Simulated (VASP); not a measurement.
A run of VASP 6.6.1 is set up as follows.

Contents of INCAR:

```
PREC = Accurate ; ENCUT = 500
EDIFF = 1E-6 ; ISMEAR = 0
SIGMA = 0.05 ; LREAL = False
LASPH = True ; NELM = 120
ALGO = Normal ; ISIF = 2
LWAVE = False ; LCHARG = True
GGA = PE ; LELF = True
LVHAR = True ; NBANDS = 13
GGA_COMPAT = False
```

File KPOINTS:

```
regular mesh
0
Gamma
  16 16 16
```

The input POSCAR:

```
Pb
1.0
    0.0000000000      2.3352093248      2.3352093248
    2.3352093248      0.0000000000      2.3352093248
    2.3352093248      2.3352093248      0.0000000000
Pb
1
Direct
    0.0000000000      0.0000000000      0.0000000000
```

Potentials or basis: VASP PAW PBE potentials, release 64 (Pb_d).

Command:

```sh
$ cat potpaw_PBE.64/Pb_d/POTCAR > POTCAR
$ mpirun -np 1 vasp_std > vasp.out
```

(1) What does it give for the band gap on the k mesh?

(2) Predict the pressure.

Results:

(1) zero (bands 7 and 8 overlap by 10.90 eV).

(2) 15.8 GPa.

Caveat: the cell stands under pressure; spin-orbit coupling is left out, which moves the levels of the heavy elements.

Timing: the PBE single point behind this took 12 s of wall time on one MPI rank of Intel Xeon 8481C. The host was shared with other jobs.
